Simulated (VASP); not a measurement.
Write the native input for VASP 6.6.1 that does the following.

```yaml
Task: single point
Functional: LDA
Potentials_or_basis: VASP PAW LDA potentials, release 64 (Mn_pv)
Cutoff: 520 eV
k_mesh: 16 × 16 × 16
Occupations: fermi-dirac, width 0.1 eV
Spin: no spin polarisation
Dipole_correction: no
Further_INCAR_settings: ALGO = Normal; EDIFF = 1e-06; NBANDS = 12
```

The structure of Mn lies in POSCAR:

```
Mn
1.0
    2.1996485207      0.0000000000      0.0000000000
    0.0000000000      2.1996485207      0.0000000000
    0.0000000000      0.0000000000      2.1996485207
Mn
1
Direct
    0.0000000000      0.0000000000      0.0000000000
```

This cell differs from its parent crystal: volume scaled by 0.96.

The input as run:

INCAR

```
ALGO     = Normal         # electronic algorithm
EDIFF    = 1E-6           # SCF threshold, eV
ENCUT    = 520            # plane-wave cutoff, eV
ISIF     = 2              # what is computed and relaxed
ISMEAR   = -1             # smearing method
LASPH    = T              # aspherical terms in the spheres
LCHARG   = F              # write CHGCAR
LREAL    = F              # projectors in reciprocal space
LWAVE    = F              # write WAVECAR
NBANDS   = 12             # bands
NELM     = 60             # most SCF steps
PREC     = Accurate       # precision mode
SIGMA    = 0.1            # smearing width, eV
```

KPOINTS

```
k-points
0
Gamma
  16 16 16
```

Potentials or basis: VASP PAW LDA potentials, release 64 (Mn_pv).

The run is started by

```bash
$ cat potpaw_LDA.64/Mn_pv/POTCAR > POTCAR
$ mpirun -np 1 vasp_std > vasp.out
```

It gave:

```yaml
Pressure: 12.3 GPa
```

Caveat: the run has no spin polarisation.

Wall time 7.5 s on 1 thread of AMD EPYC 9R45 96-Core Processor (Zen 5), on a shared host, peak memory 0.09 GiB.
